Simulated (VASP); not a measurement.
# K6Rh2F11 (a cell with a defect) in VASP: further runs

Runs on K6Rh2F11 (a cell with a defect). Level: r2SCAN+D3(BJ). Tasks: single point.

Everything below comes from runs of VASP 6.6.1. Logs are shortened: lines on timing, memory, paths and dates and some standing lists are left out, and cuts for length are marked.

**1. The cell of the first run**

The cell holds a defect, 19 atoms: a = 8.533 Å, b = 8.457 Å, c = 8.241 Å, α = 79.19°, β = 79.03°, γ = 78.37°.

**2. Single point, r2SCAN+D3(BJ)**

The input, POSCAR:

```
K6Rh2F11
1.0
   -3.3224650000      4.5824810000      6.3860540000
    5.1845270000     -1.9654180000      6.3860540000
    5.0045540000      6.5478990000      0.0000000000
K Rh F
6 2 11
Direct
    0.2421715245      0.2786352209      0.7598908091
    0.6915466776      0.2522286178      0.2373944917
    0.2591464191      0.7247945248      0.2536066399
    0.7041811057      0.7881332406      0.2091533055
    0.2688723144      0.7731796320      0.7538630168
    0.7606813247      0.2588841221      0.7937061637
   -0.0021150894     -0.0133091460      0.0106651495
    0.5011975341      0.4848417321      0.4933778743
    0.7783360566     -0.0138890287     -0.0340884821
    0.4785007459      0.7381504130      0.4726177866
    0.0717684591      0.7426311686      0.0833554497
    0.4874211284      0.4618661780      0.7469360844
    0.0651446642     -0.0019757653      0.7349674467
    0.2454640327      0.9943626271      0.9934643066
    0.2832204970      0.5555134066      0.5689250097
    0.9591349392      0.2315377360      0.9437761332
    0.5395237203      0.2542685025      0.5070155624
    0.9388254215      1.0318751081      0.2340928373
    0.5586784024      0.5308206842      0.2378704014
```

The input, INCAR.step1:

```
ALGO     = Normal         # electronic algorithm
EDIFF    = 1E-5           # SCF threshold, eV
ENCUT    = 580            # plane-wave cutoff, eV
GGA      = PE             # functional
GGA_COMPAT= F            
ISMEAR   = -1             # smearing method
LASPH    = T              # aspherical terms in the spheres
LCHARG   = F              # write CHGCAR
LREAL    = F              # projectors in reciprocal space
LWAVE    = T              # write WAVECAR
NBANDS   = 96             # bands
NELECT   = 160.0        
NELM     = 120            # most SCF steps
PREC     = Accurate       # precision mode
SIGMA    = 0.05           # smearing width, eV
```

The input, INCAR.step2:

```
ALGO     = Normal         # electronic algorithm
EDIFF    = 1E-6           # SCF threshold, eV
ENCUT    = 580            # plane-wave cutoff, eV
GGA_COMPAT= F            
ISIF     = 2              # what is computed and relaxed
ISMEAR   = -1             # smearing method
ISTART   = 1            
IVDW     = 12             # dispersion correction
LASPH    = T              # aspherical terms in the spheres
LCHARG   = F              # write CHGCAR
LMIXTAU  = T            
LREAL    = F              # projectors in reciprocal space
LWAVE    = F              # write WAVECAR
METAGGA  = R2SCAN         # meta-GGA
NBANDS   = 96             # bands
NELECT   = 160.0        
NELM     = 120            # most SCF steps
PREC     = Accurate       # precision mode
SIGMA    = 0.05           # smearing width, eV
VDW_A1   = 0.49484001   
VDW_A2   = 5.73083694   
VDW_S6   = 1.0          
VDW_S8   = 0.78981345
```

The input, KPOINTS:

```
k-points
0
Gamma
  1 1 1
```

Potentials or basis: VASP PAW PBE potentials, release 64 (K_sv, Rh_pv, F).

Run with:

```bash
> cat potpaw_PBE.64/K_sv/POTCAR potpaw_PBE.64/Rh_pv/POTCAR potpaw_PBE.64/F/POTCAR > POTCAR
> cp INCAR.step1 INCAR
> mpirun -np 1 vasp_gam > vasp.out
> cp INCAR.step2 INCAR
> mpirun -np 1 vasp_gam > vasp.out
```

OUTCAR:

```text
EDIFF = 1E-6
   ENCUT = 580
   ISIF = 2
   ISMEAR = -1
   ISTART = 1
   IVDW = 12
   LASPH = T
   LREAL = F
   METAGGA = R2SCAN
   NELECT = 160.0
   NELM = 120
   PREC = Accurate
 IVDW          = 12

 ion  position               nearest neighbor table
   1  0.242  0.279  0.760-  15 2.61  16 2.66  14 2.78  12 2.82   8 3.32
   2  0.692  0.252  0.237-  17 2.35  19 2.40  18 2.52   8 3.15   7 3.57   6 3.58
   3  0.259  0.725  0.254-  11 2.29  19 2.74  15 2.74  14 2.82   8 3.26   7 3.45
   4  0.704  0.788  0.209-   9 2.43  10 2.64  19 2.67   7 3.30
   5  0.269  0.773  0.754-  13 2.31  15 2.57  10 2.67   7 3.31
   6  0.761  0.259  0.794-  16 2.23   9 2.46  12 2.65   7 3.25   2 3.58
   7  0.998  0.987  0.011-  18 1.90   9 1.98  16 2.02  11 2.04  14 2.10  13 2.22   6 3.25   4 3.30
                             5 3.31   3 3.45   2 3.57
   8  0.501  0.485  0.493-  15 1.86  17 1.90  12 2.04  19 2.05  10 2.09   2 3.15   3 3.26   1 3.32

   9  0.778  0.986  0.966-   7 1.98   4 2.43   6 2.46
  10  0.479  0.738  0.473-   8 2.09   4 2.64   5 2.67
  11  0.072  0.743  0.083-   7 2.04   3 2.29
  12  0.487  0.462  0.747-   8 2.04   6 2.65   1 2.82
  13  0.065  0.998  0.735-   7 2.22   5 2.31
  14  0.245  0.994  0.993-   7 2.10   1 2.78   3 2.82
  15  0.283  0.556  0.569-   8 1.86   5 2.57   1 2.61   3 2.74
  16  0.959  0.232  0.944-   7 2.02   6 2.23   1 2.66
  17  0.540  0.254  0.507-   8 1.90   2 2.35
  18  0.939  0.032  0.234-   7 1.90   2 2.52
  19  0.559  0.531  0.238-   8 2.05   2 2.40   4 2.67   3 2.74

  Warning from LATTYP: Got some problem with cell dimensions!
  Tried to take original basis but could not verify dimensions!
  LATTYP: Found a triclinic cell.
 ALAT       =     8.5334396044
 B/A-ratio  =     1.2580121727
 C/A-ratio  =     0.9657760973
 COS(alpha) =     0.0034053476
 COS(beta)  =     0.1902268999
 COS(gamma) =     0.6360781686

  Lattice vectors:

 A1 = (   3.3224650000,  -4.5824810000,  -6.3860540000)
 A2 = (   8.5069920000,  -6.5478990000,   0.0000000000)
 A3 = (  -5.0045540000,  -6.5478990000,   0.0000000000)

Analysis of symmetry for initial positions (statically):
=====================================================================
 Subroutine PRICEL returns:
 Original cell was already a primitive cell.

 Routine SETGRP: Setting up the symmetry group for a
 triclinic supercell.

 Subroutine GETGRP returns: Found  1 space group operations
 (whereof  1 operations were pure point group operations)
 out of a pool of  2 trial point group operations.

The static configuration has the point symmetry C_1 .

Analysis of symmetry for dynamics (positions and initial velocities):
=====================================================================
 Subroutine PRICEL returns:
 Original cell was already a primitive cell.

 Routine SETGRP: Setting up the symmetry group for a
 triclinic supercell.

 Subroutine GETGRP returns: Found  1 space group operations
 (whereof  1 operations were pure point group operations)
 out of a pool of  2 trial point group operations.

The dynamic configuration has the point symmetry C_1 .

 Subroutine INISYM returns: Found  1 space group operations
 (whereof  1 operations are pure point group operations),
 and found     1 'primitive' translations

----------------------------------------------------------------------------------------

                                     Primitive cell

  volume of cell :     564.9885

  direct lattice vectors                    reciprocal lattice vectors
    -3.322465000  4.582481000  6.386054000    -0.074010776  0.056566377  0.077495029
     5.184527000 -1.965418000  6.386054000     0.074010776 -0.056566377  0.079096193
     5.004554000  6.547899000  0.000000000     0.074010776  0.096154366 -0.030492593

  length of vectors
     8.533439604  8.457178833  8.241391997     0.121172726  0.122202936  0.125112171

  position of ions in fractional coordinates (direct lattice)
     0.242171525  0.278635221  0.759890809
     0.691546678  0.252228618  0.237394492
     0.259146419  0.724794525  0.253606640
     0.704181106  0.788133241  0.209153306
     0.268872314  0.773179632  0.753863017
     0.760681325  0.258884122  0.793706164
[... 11 lines left out ...]
     0.938825421  0.031875108  0.234092837
     0.558678402  0.530820684  0.237870401

  ion indices of the primitive-cell ions
   primitive index   ion index
                 1           1
                 2           2
                 3           3
                 4           4
                 5           5
                 6           6
[... 11 lines left out ...]
                18          18
                19          19

----------------------------------------------------------------------------------------

 KPOINTS: k-points

Automatic generation of k-mesh.
 Grid dimensions read from file:
 generate k-points for:    1    1    1

 Generating k-lattice:

  Cartesian coordinates                     Fractional coordinates (reciprocal lattice)
    -0.074010776  0.056566377  0.077495029     1.000000000 -0.000000000 -0.000000000
     0.074010776 -0.056566377  0.079096193     0.000000000  1.000000000  0.000000000
     0.074010776  0.096154366 -0.030492593    -0.000000000  0.000000000  1.000000000

  Length of vectors
     0.121172726  0.122202936  0.125112171

  Shift w.r.t. Gamma in fractional coordinates (k-lattice)
     0.000000000  0.000000000  0.000000000

 Subroutine IBZKPT returns following result:
 ===========================================

 Found      1 irreducible k-points:

 Following reciprocal coordinates:
            Coordinates               Weight
  0.000000  0.000000  0.000000      1.000000
   k-points           NKPTS =      1   k-points in BZ     NKDIM =      1   number of bands    NBANDS=     96
   number of dos      NEDOS =    301   number of ions     NIONS =     19
   total plane-waves  NPLWV = 343000
   dimension x,y,z NGX =    70 NGY =   70 NGZ =   70
   dimension x,y,z NGXF=   140 NGYF=  140 NGZF=  140
   ions per type =               6   2  11
   NGX,Y,Z   is equivalent  to a cutoff of  13.64, 13.76, 14.12 a.u.
   NGXF,Y,Z  is equivalent  to a cutoff of  27.27, 27.52, 28.24 a.u.
 SYSTEM =  unknown system
   PREC   = accura    normal or accurate (medium, high low for compatibility)
   ISTART =      1    job   : 0-new  1-cont  2-samecut
   ICHARG =      0    charge: 1-file 2-atom 10-const
   ISPIN  =      1    spin polarized calculation?
   LNONCOLLINEAR =      F non collinear calculations
   LSORBIT =      F    spin-orbit coupling
   LASPH  =      T    aspherical Exc in radial PAW
   ENCUT  =  580.0 eV  42.63 Ry    6.53 a.u.  16.76 16.61 16.18*2*pi/ulx,y,z
   NELM   =    120;   NELMIN=  2; NELMDL=  0     # of ELM steps
   EDIFF  = 0.1E-05   stopping-criterion for ELM
   LREAL  =      F    real-space projection
   EDIFFG = 0.1E-04   stopping-criterion for IOM
   NSW    =      0    number of steps for IOM
   IBRION =     -1    ionic relax: 0-MD 1-quasi-New 2-CG
   NFREE  =      0    steps in history (QN), initial steepest desc. (CG)
   ISIF   =      2    stress and relaxation
   ISYM   =      2    0-nonsym 1-usesym 2-fastsym
   POTIM  = 0.5000    time-step for ionic-motion
   TEBEG  =    0.0;   TEEND  =   0.0 temperature during run
   PSTRESS=    0.0 pullay stress
   NELECT =     160.0000    total number of electrons
   NUPDOWN=      -1.0000    fix difference up-down
   EMIN   =  10.00;   EMAX   =-10.00  energy-range for DOS
   EFERMI =   0.00;   METHOD = LEGACY
   ISMEAR =    -1;   SIGMA  =   0.05  broadening in eV -4-tet -1-fermi 0-gaus
   EFERMI_NEDOS =   21; number of points for ismear=-14 and -15
   IALGO  =     38    algorithm
   IMIX   =      4    mixing-type and parameters
     AMIX     =   0.40;   BMIX     =  1.00
     AMIX_MAG =   1.60;   BMIX_MAG =  1.00
  volume/ion in A,a.u.               =      29.74       200.67
  Fermi-wavevector in a.u.,A,eV,Ry     =   1.075066  2.031579 15.725151  1.155766
  Thomas-Fermi vector in A             =   2.210912
   LORBIT       =      0    0 simple, 1 ext, 2 COOP (PROOUT), +10 PAW based schemes
   METAGGA = R2SCAN    functional components
   LHFCALC =     F    Hartree Fock is set to
   AEXX    =    0.0000 exact exchange contribution
   IVDW    =    12    specifies the selected vdW correction
   LEPSILON=     F    determine dielectric tensor
   LRPA    =     F    only Hartree local field effects (RPA)
 non-spin polarized calculation
  energy-cutoff  :      580.00
  volume of cell :      564.99
 maximum number of plane-waves:      8967
 NGX is ok and might be reduce to    70
   NGX = 33   NGY = 33   NGZ = 33

 number of electron     159.9999989 magnetization

 Free energy of the ion-electron system (eV)
  ---------------------------------------------------
  ext. energy  EPLUGINS =         0.00000000
  ---------------------------------------------------
  free energy    TOTEN  =      -160.30331885 eV

  energy without entropy =     -160.27278681  energy(sigma->0) =     -160.28805283

 E-fermi :  -1.9076     XC(G=0):  -5.9329

 val. band max:       -2.0862737988   @ k =   0.0000   0.0000   0.0000
 cond. band min:      -1.7384333027   @ k =   0.0000   0.0000   0.0000
 fundamental gap:      0.3478404961
 Fermi energy:        -1.9076335022

 k-point     1 :       0.0000    0.0000    0.0000
  band No.  band energies     occupation
      1     -51.2381      2.00000
      2     -50.7566      2.00000
      3     -50.4525      2.00000
      4     -49.7350      2.00000
      5     -49.6842      2.00000
      6     -49.6227      2.00000
[... 84 lines left out ...]
     91       4.5114      0.00000
     92       4.8433      0.00000
 [bands above 92 left out]

------------------------ aborting loop because EDIFF is reached ----------------------------------------

 Edisp (eV)   -0.71685

 E8    (eV) :    -0.2469

  FORCE on cell =-STRESS in cart. coord.  units (eV):
  Direction    XX          YY          ZZ          XY          YZ          ZX
  --------------------------------------------------------------------------------------
  -------------------------------------------------------------------------------------
  Total      -3.38701    -0.93402    -3.55050    -1.83389     2.91694     0.59119
  in kB      -9.60478    -2.64866   -10.06839    -5.20048     8.27178     1.67647
  external pressure =       -7.44 kB  Pullay stress =        0.00 kB

 VOLUME and BASIS-vectors are now :
 -----------------------------------------------------------------------------
  energy-cutoff  :      580.00
  volume of cell :      564.99
      direct lattice vectors                 reciprocal lattice vectors
    -3.322465000  4.582481000  6.386054000    -0.074010776  0.056566377  0.077495029
     5.184527000 -1.965418000  6.386054000     0.074010776 -0.056566377  0.079096193
     5.004554000  6.547899000  0.000000000     0.074010776  0.096154366 -0.030492593

 POSITION                                       TOTAL-FORCE (eV/Angst)
 -----------------------------------------------------------------------------------
      4.44290      5.53780      3.32590        -0.112400      0.417584     -0.527267
      0.19810      4.22770      6.02700        -1.500307     -0.130153      0.057885
      4.16590      1.42360      6.28350         0.348175      0.532244      0.633588
      2.79320      3.04740      9.53000        -0.065757      0.325499     -0.088863
      6.88800      4.64870      6.65460        -0.368748      0.650521      0.159436
      2.78700      8.17410      6.51100        -0.345844     -1.529397     -0.609442
[... 11 lines left out ...]
     -1.78243      5.77232      6.19895         0.501115      0.858091     -0.734756
      2.08630      3.07440      6.95760         0.662015      0.319240     -0.361651
 -----------------------------------------------------------------------------------
    total drift:                                0.001903      0.009504     -0.008926

  FREE ENERGIE OF THE ION-ELECTRON SYSTEM (eV)
  ---------------------------------------------------
  free  energy   TOTEN  =      -161.0201706946 eV

  energy  without entropy=     -160.9896386471  energy(sigma->0) =     -161.00490467
```

Wall time 12 min (1 thread of Intel Xeon (Emerald Rapids), shared host); peak memory 0.78 GiB.

Results:

- Free energy: -161.0202 eV
- Largest force: 4.672 eV/Å
- Dispersion energy per atom: -0.038 eV

Forces in eV/Å, atoms in the order of the input:
```
K   -0.112  0.418 -0.527
K   -1.500 -0.130  0.058
K    0.348  0.532  0.634
K   -0.066  0.325 -0.089
K   -0.369  0.651  0.159
K   -0.346 -1.529 -0.609
Rh  -3.071 -1.442  3.212
Rh   2.141  0.231  3.205
F    0.650  0.307 -0.331
F   -1.014  0.352 -0.429
F    0.384 -1.474 -0.655
F   -0.934 -0.462 -0.046
F    1.584  0.612 -0.330
F    0.624 -0.203 -0.965
F    0.488 -1.215 -1.469
F    0.152  1.091  0.227
F   -0.121  0.760 -0.947
F    0.501  0.858 -0.735
F    0.662  0.319 -0.362
```

Caveat: the k points lie up to 0.79 Å⁻¹ apart; the cell carries a net charge on a neutralising background, which shifts energy and pressure; the cell is charged against a uniform background, so pressure and absolute levels hang on convention; the PAW data sets were made with another functional, which shifts forces and pressure a little.

**3. Single point, r2SCAN+D3(BJ)**

The input, POSCAR:

```
K6Rh2F11
1.0
   -3.3224650000      4.5824810000      6.3860540000
    5.1845270000     -1.9654180000      6.3860540000
    5.0045540000      6.5478990000      0.0000000000
K Rh F
6 2 11
Direct
    0.1875987829      0.3058514760      0.8491056655
    0.6021182832      0.2381032370      0.2409134282
    0.1594268354      0.7649781258      0.2986960144
    0.7787109853      0.7332712184      0.1512173839
    0.3825710030      0.7777699524      0.7860259775
    0.8275644862      0.2023672996      0.6872491159
   -0.0131797771     -0.0043740989      0.0041538737
    0.5029597800      0.5012284088      0.4899006080
    0.8382838535     -0.0821518195     -0.1116209178
    0.4941916788      0.7490016922      0.4628014924
    0.1019088446      0.7610653802      0.0241629038
    0.5299041665      0.4398026352      0.7319172517
    0.1303945634      0.0178503465      0.7649404462
    0.1702530624      1.0351548468      1.1040687319
    0.2914768945      0.5496371957      0.6144229633
    0.8619372634      0.2556073111      0.9393950758
    0.5920140664      0.2705530212      0.5229550069
    0.8584962950      0.9636618014      0.2216367861
    0.5640059436      0.5380047817      0.2568240228
```

The input, INCAR.step1:

```
SYSTEM = K6Rh2F11
  PREC = Accurate
  ENCUT = 580
  ISMEAR = -1
  SIGMA = 0.05
  LREAL = .False.
  LASPH = .True.
  NELM = 120
  NELECT = 160.0
  NBANDS = 96
  GGA = PE
  ALGO = Normal
  EDIFF = 1E-5
  LWAVE = .True.
  LCHARG = .False.
  GGA_COMPAT = .False.
```

The input, INCAR.step2:

```
SYSTEM = K6Rh2F11
  PREC = Accurate
  ENCUT = 580
  EDIFF = 1E-6
  ISMEAR = -1
  SIGMA = 0.05
  LREAL = .False.
  LASPH = .True.
  NELM = 120
  ALGO = Normal
  ISIF = 2
  LWAVE = .False.
  LCHARG = .True.
  METAGGA = R2SCAN
  LMIXTAU = .True.
  IVDW = 12
  VDW_S6 = 1.0
  VDW_S8 = 0.78981345
  VDW_A1 = 0.49484001
  VDW_A2 = 5.73083694
  LELF = .True.
  LVHAR = .True.
  NELECT = 160.0
  NBANDS = 96
  ISTART = 1
  GGA_COMPAT = .False.
```

The input, KPOINTS:

```
regular mesh
0
Gamma
  1 1 1
  0 0 0
```

Potentials or basis: VASP PAW PBE potentials, release 64 (K_sv, Rh_pv, F).

Run with:

```bash
> cat potpaw_PBE.64/K_sv/POTCAR potpaw_PBE.64/Rh_pv/POTCAR potpaw_PBE.64/F/POTCAR > POTCAR
> cp INCAR.step1 INCAR
> mpirun -np 1 vasp_gam > vasp.out
> cp INCAR.step2 INCAR
> mpirun -np 1 vasp_gam > vasp.out
```

It took 12 min on 1 thread of Intel Xeon 8481C, shared host; peak memory 0.78 GiB.

The run converged. Its results:

- Free energy: -161.1320 eV
- Largest force: 4.368 eV/Å
- Dispersion energy per atom: -0.038 eV

Forces on the atoms (eV/Å):
```
K   -0.136  0.092 -0.093
K   -1.214 -0.372 -0.188
K    0.420  0.821  0.392
K   -0.162 -0.038 -0.904
K   -0.105 -0.311 -0.210
K   -0.553 -0.589 -0.412
Rh  -2.826 -1.991  1.819
Rh   3.003  2.791  1.507
F    0.687 -0.224  0.122
F   -0.384 -0.022 -0.850
F    0.489 -0.253 -0.061
F    0.256 -0.411  0.497
F    1.178  0.420 -0.096
F    0.364 -0.403  0.158
F    0.224 -0.790 -0.561
F   -0.244  2.140 -0.255
F   -0.991 -0.222 -0.876
F    1.185  0.665 -0.262
F   -1.190 -1.304  0.273
```

Levels at points of the mesh, in eV from the Fermi level:
```csv
k point,band 77,band 78,band 79,band 80,band 81,band 82,band 83,band 84
"(0.00, 0.00, 0.00)",-0.81,-0.80,-0.74,-0.47,0.47,1.56,1.93,2.35
```

Caveat: the k points lie up to 0.79 Å⁻¹ apart; the cell carries a net charge on a neutralising background, which shifts energy and pressure; the cell is charged against a uniform background, so pressure and absolute levels hang on convention; the atoms stand as in a frame of molecular dynamics; the PAW data sets were made with another functional, which shifts forces and pressure a little.
